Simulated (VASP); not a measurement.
# HfC (Fm-3m) in VASP: single point with PBE

Aim: the single point of HfC with PBE.

Program: VASP 6.6.1. These are calculated values, not measurements. Logs are shortened: lines on timing, memory, paths and dates and some standing lists are left out, and cuts for length are marked.

**1. The cell of the first run**

The structure is cubic, space group Fm-3m (No. 225). The conventional cell has a = 4.650 Å, b = 4.650 Å, c = 4.650 Å, α = 90.00°, β = 90.00°, γ = 90.00°. Hf (site symmetry m-3m) has 6 C at 2.33 Å within 3.1 Å. C (site symmetry m-3m) has 6 Hf at 2.33 Å within 3.1 Å.

**2. Single point, PBE**

Input file INCAR:

```
SYSTEM = HfC
ALGO = Normal
EDIFF = 1E-6
ENCUT = 600
GGA = PE
GGA_COMPAT = .FALSE.
ISIF = 2
ISMEAR = 0
LASPH = .TRUE.
LCHARG = .TRUE.
LELF = .TRUE.
LREAL = .FALSE.
LVHAR = .TRUE.
LWAVE = .FALSE.
NBANDS = 14
NELM = 120
PREC = Accurate
SIGMA = 0.1
```

Input file KPOINTS:

```
k-points
0
G
  6 6 6
  0 0 0
```

Input file POSCAR:

```
HfC
1.0
    0.0000000000      2.3250013489      2.3250013489
    2.3250013489      0.0000000000      2.3250013489
    2.3250013489      2.3250013489      0.0000000000
Hf C
1 1
Direct
    0.5000000000      0.5000000000      0.5000000000
    0.0000000000      0.0000000000      0.0000000000
```

Potentials or basis: VASP PAW PBE potentials, release 64 (Hf_pv, C).

Run with:

```
> cat potpaw_PBE.64/Hf_pv/POTCAR potpaw_PBE.64/C/POTCAR > POTCAR
> mpirun -np 1 vasp_std > vasp.out
```

OUTCAR:

```text
SYSTEM = HfC
   EDIFF = 1E-6
   ENCUT = 600
   GGA = PE
   ISIF = 2
   ISMEAR = 0
   LASPH = .TRUE.
   LREAL = .FALSE.
   NELM = 120
   PREC = Accurate

 ion  position               nearest neighbor table
   1  0.500  0.500  0.500-   2 2.33   2 2.33   2 2.33   2 2.33   2 2.33   2 2.33
   2  0.000  0.000  0.000-   1 2.33   1 2.33   1 2.33   1 2.33   1 2.33   1 2.33

  LATTYP: Found a face centered cubic cell.
 ALAT       =     4.6500026978

  Lattice vectors:

 A1 = (   0.0000000000,   2.3250013489,   2.3250013489)
 A2 = (   2.3250013489,   0.0000000000,   2.3250013489)
 A3 = (   2.3250013489,   2.3250013489,   0.0000000000)

Analysis of symmetry for initial positions (statically):
=====================================================================
 Subroutine PRICEL returns:
 Original cell was already a primitive cell.

 Routine SETGRP: Setting up the symmetry group for a
 face centered cubic supercell.

 Subroutine GETGRP returns: Found 48 space group operations
 (whereof 48 operations were pure point group operations)
 out of a pool of 48 trial point group operations.

The static configuration has the point symmetry O_h .

Analysis of symmetry for dynamics (positions and initial velocities):
=====================================================================
 Subroutine PRICEL returns:
 Original cell was already a primitive cell.

 Routine SETGRP: Setting up the symmetry group for a
 face centered cubic supercell.

 Subroutine GETGRP returns: Found 48 space group operations
 (whereof 48 operations were pure point group operations)
 out of a pool of 48 trial point group operations.

The dynamic configuration has the point symmetry O_h .

 Subroutine INISYM returns: Found 48 space group operations
 (whereof 48 operations are pure point group operations),
 and found     1 'primitive' translations

----------------------------------------------------------------------------------------

                                     Primitive cell

  volume of cell :      25.1362

  direct lattice vectors                    reciprocal lattice vectors
     0.000000000  2.325001349  2.325001349    -0.215053639  0.215053639  0.215053639
     2.325001349  0.000000000  2.325001349     0.215053639 -0.215053639  0.215053639
     2.325001349  2.325001349  0.000000000     0.215053639  0.215053639 -0.215053639

  length of vectors
     3.288048440  3.288048440  3.288048440     0.372483829  0.372483829  0.372483829

  position of ions in fractional coordinates (direct lattice)
     0.500000000  0.500000000  0.500000000
     0.000000000  0.000000000  0.000000000

  ion indices of the primitive-cell ions
   primitive index   ion index
                 1           1
                 2           2

----------------------------------------------------------------------------------------

 KPOINTS: k-points

Automatic generation of k-mesh.
 Grid dimensions read from file:
 generate k-points for:    6    6    6

 Generating k-lattice:

  Cartesian coordinates                     Fractional coordinates (reciprocal lattice)
    -0.035842273  0.035842273  0.035842273     0.166666667  0.000000000  0.000000000
     0.035842273 -0.035842273  0.035842273     0.000000000  0.166666667  0.000000000
     0.035842273  0.035842273 -0.035842273     0.000000000  0.000000000  0.166666667

  Length of vectors
     0.062080638  0.062080638  0.062080638

  Shift w.r.t. Gamma in fractional coordinates (k-lattice)
     0.000000000  0.000000000  0.000000000

 Subroutine IBZKPT returns following result:
 ===========================================

 Found     16 irreducible k-points:

 Following reciprocal coordinates:
            Coordinates               Weight
  0.000000  0.000000  0.000000      1.000000
  0.166667  0.000000  0.000000      8.000000
  0.333333  0.000000  0.000000      8.000000
  0.500000  0.000000  0.000000      4.000000
  0.166667  0.166667  0.000000      6.000000
  0.333333  0.166667  0.000000     24.000000
[... 8 lines left out ...]
 -0.333333  0.333333  0.166667     24.000000
 -0.333333  0.500000  0.166667     12.000000
   k-points           NKPTS =     16   k-points in BZ     NKDIM =     16   number of bands    NBANDS=     14
   number of dos      NEDOS =    301   number of ions     NIONS =      2
   total plane-waves  NPLWV =  21952
   dimension x,y,z NGX =    28 NGY =   28 NGZ =   28
   dimension x,y,z NGXF=    56 NGYF=   56 NGZF=   56
   ions per type =               1   1
   NGX,Y,Z   is equivalent  to a cutoff of  14.16, 14.16, 14.16 a.u.
   NGXF,Y,Z  is equivalent  to a cutoff of  28.31, 28.31, 28.31 a.u.
 SYSTEM =  HfC
   PREC   = accura    normal or accurate (medium, high low for compatibility)
   ISTART =      0    job   : 0-new  1-cont  2-samecut
   ICHARG =      2    charge: 1-file 2-atom 10-const
   ISPIN  =      1    spin polarized calculation?
   LNONCOLLINEAR =      F non collinear calculations
   LSORBIT =      F    spin-orbit coupling
   LASPH  =      T    aspherical Exc in radial PAW
   ENCUT  =  600.0 eV  44.10 Ry    6.64 a.u.   6.57  6.57  6.57*2*pi/ulx,y,z
   NELM   =    120;   NELMIN=  2; NELMDL= -5     # of ELM steps
   EDIFF  = 0.1E-05   stopping-criterion for ELM
   LREAL  =      F    real-space projection
   EDIFFG = 0.1E-04   stopping-criterion for IOM
   NSW    =      0    number of steps for IOM
   IBRION =     -1    ionic relax: 0-MD 1-quasi-New 2-CG
   NFREE  =      0    steps in history (QN), initial steepest desc. (CG)
   ISIF   =      2    stress and relaxation
   ISYM   =      2    0-nonsym 1-usesym 2-fastsym
   POTIM  = 0.5000    time-step for ionic-motion
   TEBEG  =    0.0;   TEEND  =   0.0 temperature during run
   PSTRESS=    0.0 pullay stress
   NELECT =      14.0000    total number of electrons
   NUPDOWN=      -1.0000    fix difference up-down
   EMIN   =  10.00;   EMAX   =-10.00  energy-range for DOS
   EFERMI =   0.00;   METHOD = LEGACY
   ISMEAR =     0;   SIGMA  =   0.10  broadening in eV -4-tet -1-fermi 0-gaus
   EFERMI_NEDOS =   21; number of points for ismear=-14 and -15
   IALGO  =     38    algorithm
   IMIX   =      4    mixing-type and parameters
     AMIX     =   0.40;   BMIX     =  1.00
     AMIX_MAG =   1.60;   BMIX_MAG =  1.00
  volume/ion in A,a.u.               =      12.57        84.81
  Fermi-wavevector in a.u.,A,eV,Ry     =   1.346948  2.545363 24.684643  1.814270
  Thomas-Fermi vector in A             =   2.474739
   LORBIT       =      0    0 simple, 1 ext, 2 COOP (PROOUT), +10 PAW based schemes
   GGA     = PE    functional components
   LHFCALC =     F    Hartree Fock is set to
   AEXX    =    0.0000 exact exchange contribution
   IVDW    =     0    specifies the selected vdW correction
   LEPSILON=     F    determine dielectric tensor
   LRPA    =     F    only Hartree local field effects (RPA)
 non-spin polarized calculation
 Gauss-broadening in eV      SIGMA  =   0.10
  energy-cutoff  :      600.00
  volume of cell :       25.14
 maximum number of plane-waves:       869
 NGX is ok and might be reduce to    28

 number of electron      14.0000000 magnetization

 Free energy of the ion-electron system (eV)
  ---------------------------------------------------
  ext. energy  EPLUGINS =         0.00000000
  ---------------------------------------------------
  free energy    TOTEN  =       -21.03457216 eV

  energy without entropy =      -21.03188039  energy(sigma->0) =      -21.03322627

 E-fermi :   5.8111     XC(G=0): -12.2837

 val. band max:        5.7244077400   @ k =   0.1667   0.1667   0.0000
 cond. band min:       5.8649646086   @ k =   0.5000   0.5000   0.0000
 fundamental gap:      0.1405568686
 Fermi energy:         5.8111380120

 k-point     1 :       0.0000    0.0000    0.0000
  band No.  band energies     occupation
      1     -23.6218      2.00000
      2     -23.6218      2.00000
      3     -23.6218      2.00000
      4      -6.3499      2.00000
      5       6.9637      0.00000
      6       6.9637      0.00000
      7       6.9637      0.00000
      8       7.3430      0.00000
      9       7.3430      0.00000
     10       7.3430      0.00000
     11       9.3431      0.00000
     12       9.3431      0.00000
     13      12.7875      0.00000
     14      16.9534      0.00000

 k-point     2 :       0.1667    0.0000    0.0000
  band No.  band energies     occupation
      1     -23.7995      2.00000
      2     -23.6391      2.00000
      3     -23.6391      2.00000
      4      -5.6776      2.00000
      5       4.4064      2.00000
      6       5.1262      2.00000
      7       5.1262      2.00000
      8       8.2030      0.00000
      9       8.2030      0.00000
     10       8.4794      0.00000
     11      11.7362      0.00000
     12      11.7362      0.00000
     13      14.0974      0.00000
     14      18.7012      0.00000

 k-point     3 :       0.3333    0.0000    0.0000
  band No.  band energies     occupation
      1     -24.1362      2.00000
      2     -23.6735      2.00000
      3     -23.6735      2.00000
      4      -4.0128      2.00000
      5       1.5497      2.00000
      6       3.5334      2.00000
      7       3.5334      2.00000
      8       9.6429      0.00000
      9       9.9630      0.00000
     10       9.9630      0.00000
     11      14.9506      0.00000
     12      15.2076      0.00000
     13      15.2076      0.00000
     14      19.6609      0.00000
[... 188 lines left out ...]
 k-point    15 :      -0.3333    0.3333    0.1667
  band No.  band energies     occupation
      1     -24.1307      2.00000
      2     -23.9516      2.00000
      3     -23.7925      2.00000
      4      -3.4603      2.00000
      5       1.7052      2.00000
      6       3.2457      2.00000
      7       3.6437      2.00000
      8       9.6729      0.00000
      9       9.7160      0.00000
     10      12.3163      0.00000
     11      14.3849      0.00000
     12      14.6408      0.00000
     13      18.1545      0.00000
     14      19.1538      0.00000

 k-point    16 :      -0.3333    0.5000    0.1667
  band No.  band energies     occupation
      1     -24.1253      2.00000
      2     -23.9451      2.00000
      3     -23.8628      2.00000
      4      -3.9181      2.00000
      5       3.2544      2.00000
      6       3.4429      2.00000
      7       3.5808      2.00000
      8       7.9655      0.00000
      9      11.2145      0.00000
     10      12.6952      0.00000
     11      12.7129      0.00000
     12      14.4321      0.00000
     13      17.5231      0.00000
     14      19.1125      0.00000

------------------------ aborting loop because EDIFF is reached ----------------------------------------

  FORCE on cell =-STRESS in cart. coord.  units (eV):
  Direction    XX          YY          ZZ          XY          YZ          ZX
  --------------------------------------------------------------------------------------
  -------------------------------------------------------------------------------------
  Total       -0.0764690     -0.0764690     -0.0764690     -0.0000000      0.0000000      0.0000000
  in kB       -4.8741191     -4.8741191     -4.8741191     -0.0000000      0.0000000      0.0000000
  external PRESSURE =      -4.8741191 kB  Pullay stress =       0.0000000 kB

 VOLUME and BASIS-vectors are now :
 -----------------------------------------------------------------------------
  energy-cutoff  :      600.00
  volume of cell :       25.14
      direct lattice vectors                 reciprocal lattice vectors
     0.000000000  2.325001349  2.325001349    -0.215053639  0.215053639  0.215053639
     2.325001349  0.000000000  2.325001349     0.215053639 -0.215053639  0.215053639
     2.325001349  2.325001349  0.000000000     0.215053639  0.215053639 -0.215053639

 POSITION                                       TOTAL-FORCE (eV/Angst)
 -----------------------------------------------------------------------------------
      2.32500      2.32500      2.32500         0.000000      0.000000      0.000000
      0.00000      0.00000      0.00000        -0.000000     -0.000000      0.000000
 -----------------------------------------------------------------------------------
    total drift:                                0.000000      0.000000      0.000000

  FREE ENERGIE OF THE ION-ELECTRON SYSTEM (eV)
  ---------------------------------------------------
  free  energy   TOTEN  =       -21.0345721557 eV

  energy  without entropy=      -21.0318803874  energy(sigma->0) =      -21.03322627
```

Run time: 9 s. Hardware: 1 thread of Intel Xeon 8481C, shared host; peak memory 0.16 GiB.

Results:

* Free energy: -21.0346 eV
* Pressure: -0.5 GPa
* Band gap on the k mesh: zero (bands 7 and 8 overlap by 1.36 eV)

Levels at points of the mesh, in eV from the Fermi level:
| k point | band 5 | band 6 | band 7 | band 8 | band 9 | band 10 |
| --- | --- | --- | --- | --- | --- | --- |
| (0.00, 0.00, 0.00) | 1.15 | 1.15 | 1.15 | 1.53 | 1.53 | 1.53 |
| (0.50, 0.00, 0.00) | -5.99 | -2.83 | -2.83 | 5.46 | 5.46 | 5.93 |
| (0.50, 0.50, 0.00) | -2.44 | -1.63 | 0.05 | 0.05 | 5.45 | 6.87 |

Caveat: the k points lie up to 0.39 Å⁻¹ apart, too coarse for converged energies and pressures of a metal; spin-orbit coupling is left out, which moves the levels of the heavy elements.

The gap in the log of VASP goes by the Fermi energy; the results here count the filled bands.